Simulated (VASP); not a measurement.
# Cr2Ni (P6/mmm) in VASP: notebook, part 2 of 2

VASP 6.6.1.

### 3 Relaxation of cell and atoms, PBE

This run uses another cell than the first one, of 10.37 Å³/atom, 0.910 times its volume.

File INCAR:

```
PREC = Accurate ; ENCUT = 600
EDIFF = 1E-6 ; ISMEAR = 0
SIGMA = 0.1 ; LREAL = F
LASPH = T ; NELM = 100
ALGO = Normal ; ISIF = 3
LWAVE = F ; LCHARG = F
GGA = PE ; IBRION = 2
NSW = 90 ; EDIFFG = -0.04
```

File KPOINTS:

```
Automatic mesh
0
Gamma
  6 6 6
```

File POSCAR:

```
Cr2Ni
1.0
    3.2161055057      0.0000000000      0.0000000000
   -1.6080527529      2.7852290692      0.0000000000
    0.0000000000      0.0000000000      3.4725391673
Cr Ni
2 1
Direct
    0.3333333333      0.6666666667      0.5000000000
    0.6666666667      0.3333333333      0.5000000000
    0.0000000000      0.0000000000      0.0000000000
```

Potentials or basis: VASP PAW PBE potentials, release 64 (Cr_pv, Ni).

Command:

```sh
$ cat potpaw_PBE.64/Cr_pv/POTCAR potpaw_PBE.64/Ni/POTCAR > POTCAR
$ mpirun -np 1 vasp_std > vasp.out
```

Wall time 4.8 min (1 thread of Intel Xeon Platinum 8375C at 2.90GHz (Ice Lake), shared host); peak memory 0.17 GiB.

It converged, with:

| Quantity | Value |
| --- | --- |
| Free energy | -23.8896 eV |
| Relaxed volume | 11.35 Å³/atom |
| Relaxed cell | a = 4.049 Å, b = 4.049 Å, c = 2.398 Å, α = 90.00°, β = 90.00°, γ = 120.00° |
| Space group after relaxing (to 0.05 Å) | P6/mmm (No. 191) |
| Energy gained by relaxing | 1324.7 meV/atom |
| Ionic steps | 16 |
| Pressure after relaxing | 0.3 GPa |
| Band gap on the k mesh | zero (band 17 reaches 10.69 eV, above the bottom of band 18 at 9.82 eV) |

Stress tensor (GPa, compression positive):
```
0.43 0.00 0.00
0.00 0.43 0.00
0.00 0.00 0.00
```

The path:
| step | energy change (eV) | largest force (eV/Å) | pressure (GPa) | volume (Å³) |
| --- | --- | --- | --- | --- |
| 1 | 0.0000 | 0.0000 | 74.82 | 31.11 |
| 2 | 0.2507 | 0.0000 | -31.39 | 57.40 |
| 3 | -2.0928 | 0.0000 | -10.38 | 41.16 |
| 4 | -2.1027 | 0.0000 | -8.39 | 40.61 |
| 5 | -2.1045 | 0.0000 | -7.08 | 40.29 |
| 6 | -2.6919 | 0.0000 | -6.36 | 38.35 |
| 7 | -3.6894 | 0.0000 | 29.61 | 30.79 |
| 8 | -3.5915 | 0.0000 | 4.51 | 34.15 |
| 9 | -3.7934 | 0.0000 | 13.64 | 32.53 |
| 10 | -3.8078 | 0.0000 | 20.50 | 31.67 |
| 11 | -3.8499 | 0.0000 | 8.20 | 33.07 |
| 12 | -3.9033 | 0.0000 | 12.34 | 32.49 |
| 13 | -3.9714 | 0.0000 | 2.54 | 33.73 |
| 14 | -3.9739 | 0.0000 | 0.36 | 34.05 |
| 15 | -3.9739 | 0.0000 | 0.60 | 34.01 |
| 16 | -3.9742 | 0.0000 | 0.29 | 34.06 |

Final structure:
```
Cr Ni
1.0
     4.04912    0.00000    0.00000
    -2.02456    3.50664    0.00000
     0.00000    0.00000    2.39847
Cr Ni
2 1
Direct
  0.33333 0.66667 0.50000
  0.66667 0.33333 0.50000
  0.00000 0.00000 0.00000
```

Levels at points of the mesh, in eV from the Fermi level:
| k point | band 13 | band 14 | band 15 | band 16 | band 17 | band 18 | band 19 | band 20 | band 21 |
| --- | --- | --- | --- | --- | --- | --- | --- | --- | --- |
| (0.00, 0.00, 0.00) | -1.88 | -1.60 | -1.15 | -1.15 | -0.49 | -0.49 | 0.97 | 0.97 | 2.32 |
| (0.50, 0.00, 0.00) | -1.86 | -1.57 | -1.29 | -1.11 | -0.05 | 0.75 | 1.10 | 1.12 | 1.96 |
| (0.00, 0.00, 0.50) | -0.44 | -0.44 | -0.14 | -0.14 | 0.13 | 0.13 | 1.32 | 1.39 | 1.39 |
| (0.50, 0.00, 0.50) | -1.81 | -1.81 | -0.49 | -0.02 | 0.38 | 0.38 | 1.04 | 1.99 | 2.98 |

Caveat: the k points lie up to 0.44 Å⁻¹ apart in the final cell; the run has no spin polarisation.

### 4 Single point, PBE, collinear spin, ferromagnetic start

This run uses another cell than the first one, of 10.37 Å³/atom, 0.910 times its volume.

File INCAR:

```
PREC     = Accurate       # precision mode
ENCUT    = 520            # plane-wave cutoff, eV
EDIFF    = 1E-6           # SCF threshold, eV
ISMEAR   = 0              # smearing method
SIGMA    = 0.1            # smearing width, eV
LREAL    = F              # projectors in reciprocal space
LASPH    = T              # aspherical terms in the spheres
NELM     = 150            # most SCF steps
ALGO     = Normal         # electronic algorithm
ISIF     = 2              # what is computed and relaxed
LWAVE    = F              # write WAVECAR
LCHARG   = T              # write CHGCAR
ISPIN    = 2              # spin polarisation
MAGMOM   = 3 3 2          # initial moments
LORBIT   = 11             # projections on sites
LMAXMIX  = 4              # l up to which the mixer works
GGA      = PE             # functional
LELF     = T              # ELF
LVHAR    = T            
NBANDS   = 28             # bands
```

KPOINTS is that of step 3.

POSCAR is that of step 3.

Command:

```sh
$ cat potpaw_PBE.64/Cr_pv/POTCAR potpaw_PBE.64/Ni/POTCAR > POTCAR
$ mpirun -np 1 vasp_std > vasp.out
```

Run time: 44 s. Hardware: 1 thread of Intel Xeon Platinum 8375C at 2.90GHz (Ice Lake), shared host; peak memory 0.17 GiB.

Results (log left out):

| Item | Value |
| --- | --- |
| Free energy | -19.9152 eV |
| Pressure | 74.9 GPa |
| Band gap on the k mesh | zero (filled and empty bands overlap) |
| Net moment | 0.00 μB per cell |
| Valence electrons inside the program's atomic spheres | Cr 11.97; Ni 9.48 |

Stress tensor (GPa, compression positive):
```
103.91   0.00   0.00
  0.00 103.91   0.00
  0.00   0.00  16.85
```

Levels at points of the mesh, in eV from the Fermi level:
Spin up:
```tsv
k point	band 15	band 16	band 17	band 18	band 19	band 20
(0.00, 0.00, 0.00)	-1.46	-1.46	-0.77	0.06	0.06	2.06
(0.50, 0.00, 0.00)	-1.42	-1.08	-0.30	0.01	1.51	1.68
(0.00, 0.00, 0.50)	-0.34	-0.34	0.01	0.01	0.45	0.45
(0.50, 0.00, 0.50)	-1.48	-1.30	-1.12	0.56	2.00	3.27
```
Spin down:
```
           k point  band 13  band 14  band 15  band 16  band 17  band 18  band 19  band 20  band 21  band 22
(0.00, 0.00, 0.00)    -2.16    -2.16    -1.46    -1.46    -0.77     0.06     0.06     2.06     2.87     2.87
(0.50, 0.00, 0.00)    -2.85    -1.86    -1.42    -1.08    -0.30     0.01     1.51     1.68     3.35     3.90
(0.00, 0.00, 0.50)    -1.69    -1.41    -0.34    -0.34     0.01     0.01     0.45     0.45     1.62     1.62
(0.50, 0.00, 0.50)    -2.24    -1.66    -1.48    -1.30    -1.12     0.56     2.00     3.27     3.48     3.54
```

Caveat: the k points lie up to 0.38 Å⁻¹ apart; the starting moments collapsed, and a magnetic state may lie lower.

### 5 Single point, PBE

File INCAR:

```
ALGO     = Fast           # electronic algorithm
EDIFF    = 1E-6           # SCF threshold, eV
ENCUT    = 520            # plane-wave cutoff, eV
GGA      = PE             # functional
ISIF     = 2              # what is computed and relaxed
ISMEAR   = 0              # smearing method
LASPH    = T              # aspherical terms in the spheres
LCHARG   = F              # write CHGCAR
LREAL    = F              # projectors in reciprocal space
LWAVE    = F              # write WAVECAR
NBANDS   = 24             # bands
NELM     = 60             # most SCF steps
PREC     = Accurate       # precision mode
SIGMA    = 0.1            # smearing width, eV
```

File KPOINTS:

```
k-points
0
Gamma
  12 12 20
```

File POSCAR:

```
Cr2Ni
1.0
    4.0445488306      0.0000000000      0.0000000000
   -2.0222744153      3.5026820342      0.0000000000
    0.0000000000      0.0000000000      2.4117682229
Cr Ni
2 1
Direct
    0.3333333333      0.6666666667      0.5000000000
    0.6666666667      0.3333333333      0.5000000000
    0.0000000000      0.0000000000      0.0000000000
```

Potentials or basis: VASP PAW PBE potentials, release 64 (Cr_pv, Ni).

Command:

```sh
$ cat potpaw_PBE.64/Cr_pv/POTCAR potpaw_PBE.64/Ni/POTCAR > POTCAR
$ mpirun -np 1 vasp_std > vasp.out
```

OUTCAR:

```text
EDIFF = 1E-6
   ENCUT = 520
   GGA = PE
   ISIF = 2
   ISMEAR = 0
   LASPH = T
   LREAL = F
   NELM = 60
   PREC = Accurate

 ion  position               nearest neighbor table
   1  0.333  0.667  0.500-   2 2.34   2 2.34   2 2.34   3 2.63   3 2.63   3 2.63   3 2.63   3 2.63
                             3 2.63
   2  0.667  0.333  0.500-   1 2.34   1 2.34   1 2.34   3 2.63   3 2.63   3 2.63   3 2.63   3 2.63
                             3 2.63
   3  0.000  0.000  0.000-   1 2.63   2 2.63   1 2.63   2 2.63   2 2.63   2 2.63   1 2.63   1 2.63
[... 849 lines left out ...]
  Direction    XX          YY          ZZ          XY          YZ          ZX
  --------------------------------------------------------------------------------------
  -------------------------------------------------------------------------------------
  Total       -0.0342536     -0.0342536     -0.0489263      0.0000000      0.0000000      0.0000000
  in kB       -1.6062408     -1.6062408     -2.2942820      0.0000000      0.0000000      0.0000000
  external PRESSURE =      -1.8355879 kB  Pullay stress =       0.0000000 kB

 VOLUME and BASIS-vectors are now :
 -----------------------------------------------------------------------------
  energy-cutoff  :      520.00
  volume of cell :       34.17
      direct lattice vectors                 reciprocal lattice vectors
     4.044548831  0.000000000  0.000000000     0.247246366  0.142747756  0.000000000
    -2.022274415  3.502682034  0.000000000     0.000000000  0.285495512  0.000000000
     0.000000000  0.000000000  2.411768223     0.000000000  0.000000000  0.414633542

 POSITION                                       TOTAL-FORCE (eV/Angst)
 -----------------------------------------------------------------------------------
     -0.00000      2.33512      1.20588         0.000000      0.000000      0.000000
      2.02227      1.16756      1.20588        -0.000000      0.000000      0.000000
      0.00000      0.00000      0.00000         0.000000      0.000000      0.000000
 -----------------------------------------------------------------------------------
    total drift:                               -0.000000      0.000000      0.000000

  FREE ENERGIE OF THE ION-ELECTRON SYSTEM (eV)
  ---------------------------------------------------
  free  energy   TOTEN  =       -23.9379898826 eV

  energy  without entropy=      -23.9211935540  energy(sigma->0) =      -23.92959172
```

OSZICAR:

```text
N       E                     dE             d eps       ncg     rms          rms(c)
DAV:   1     0.319668491871E+03    0.31967E+03   -0.18493E+04 10288   0.185E+03
DAV:   2    -0.137490011701E+02   -0.33342E+03   -0.32126E+03 10432   0.463E+02
DAV:   3    -0.277319547395E+02   -0.13983E+02   -0.13492E+02 10976   0.117E+02
DAV:   4    -0.280215819978E+02   -0.28963E+00   -0.28894E+00 12224   0.160E+01
[... 11 lines left out ...]
RMM:  16    -0.239379868782E+02   -0.21398E-04   -0.27344E-04 16110   0.598E-02    0.554E-02
RMM:  17    -0.239379917339E+02   -0.48558E-05   -0.41792E-05 14808   0.300E-02    0.482E-02
RMM:  18    -0.239379884555E+02    0.32784E-05   -0.17666E-05 12102   0.267E-02    0.221E-02
RMM:  19    -0.239379897586E+02   -0.13031E-05   -0.83774E-06 11523   0.129E-02    0.187E-03
RMM:  20    -0.239379898826E+02   -0.12391E-06   -0.15681E-06  7446   0.767E-03
   1 F= -.23937990E+02 E0= -.23929592E+02  d E =-.167963E-01
```

stdout:

```text
POSCAR found type information on POSCAR CrNi
 POSCAR found :  2 types and       3 ions
 scaLAPACK will be used
 LDA part: xc-table for (Slater+PW92), standard interpolation
 POSCAR, INCAR and KPOINTS ok, starting setup
 FFT: planning ... GRIDC
 FFT: planning ... GRID_SOFT
 FFT: planning ... GRID
 WAVECAR not read
 entering main loop
WARNING in EDDRMM: call to ZHEGV failed, returncode =   6  3     24
```

Run time: 3.9 min. Hardware: 1 thread of Intel Xeon Platinum 8375C at 2.90GHz (Ice Lake), shared host; peak memory 0.26 GiB.

What came out:

```
Free energy            : -23.9380 eV
Pressure               : -0.2 GPa
Band gap on the k mesh : zero (band 17 reaches 10.67 eV, above the bottom of band 18 at 9.79 eV)
```

Caveat: the run has no spin polarisation.

### 6 Summary

| task | cell | k mesh | cutoff (eV) | gap on the mesh (eV) | pressure (GPa) |
| --- | --- | --- | --- | --- | --- |
| single point | a = 4.059, b = 4.059, c = 2.397 Å, angles 90.0, 90.0, 120.0°, 3 atoms | 6 × 6 × 6 | 520 | none | -0.1 |
| relaxation of cell and atoms | relaxed from a = 3.216, b = 3.216, c = 3.473 Å, angles 90.0, 90.0, 120.0°, 3 atoms | 6 × 6 × 6 | 600 | none | 0.3 |
| single point | a = 4.045, b = 4.045, c = 2.412 Å, angles 90.0, 90.0, 120.0°, 3 atoms | 12 × 12 × 20 | 520 | none | -0.2 |

Alike in all rows: level PBE; potentials or basis VASP PAW PBE potentials, release 64 (Cr_pv, Ni); no spin polarisation; smearing gaussian 0.1 eV.

Caveats: some runs use coarse meshes; the run has no spin polarisation.

Absolute energies hang on the potentials; compare differences alone.
